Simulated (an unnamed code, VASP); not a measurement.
**K2S in VASP and in the unnamed code**

```
K S
1.0
     0.00000    3.69550    3.69550
     3.69550    0.00000    3.69550
     3.69550    3.69550    0.00000
K S
2 1
Direct
  0.25000 0.25000 0.25000
  0.75000 0.75000 0.75000
  0.00000 0.00000 0.00000
```

Alike in both runs: task single point; functional PBE; k mesh 6 × 6 × 6; occupations gaussian, width 0.05 eV; no spin polarisation.

|  | VASP | unnamed code |
| --- | --- | --- |
| version | VASP 6.6.1 | unnamed code |
| potentials or method | VASP PAW PBE potentials, release 64 (K_sv, S) | scalar-relativistic, plane waves, PAW |
| plane-wave cutoff (eV) | 500 | 420 |
| valence electrons in the cell | 24 | 24 |

|  | VASP | unnamed code | unnamed code less VASP |
| --- | --- | --- | --- |
| gap on the k mesh at the Fermi level (eV) | 2.39 | 2.40 | +0.002 |
| least direct gap on the mesh (eV) | 2.59 | 2.60 | +0.004 |
| pressure (GPa) | 0.6 | 0.6 | -0.03 |

The functional is the same, so the differences come from potentials, cutoffs and numerics.

How long it took:

|  | VASP | unnamed code |
| --- | --- | --- |
| wall time | not given | 0.48 s |
| run on | 1 core | 4 threads |
| processor | Intel Xeon 8259CL | Arm Neoverse V2 |
| launch command | `mpirun -np 1 vasp_std > vasp.out` | `dft run input.yaml --threads 4 --pin off --max-ram 8192MiB --backend cpu --events-out ev --progress --plain --runs-dir out` |

Each run was timed once on a shared host, so it is rough. A time includes anything else that the run computed. The unnamed code was a development build.
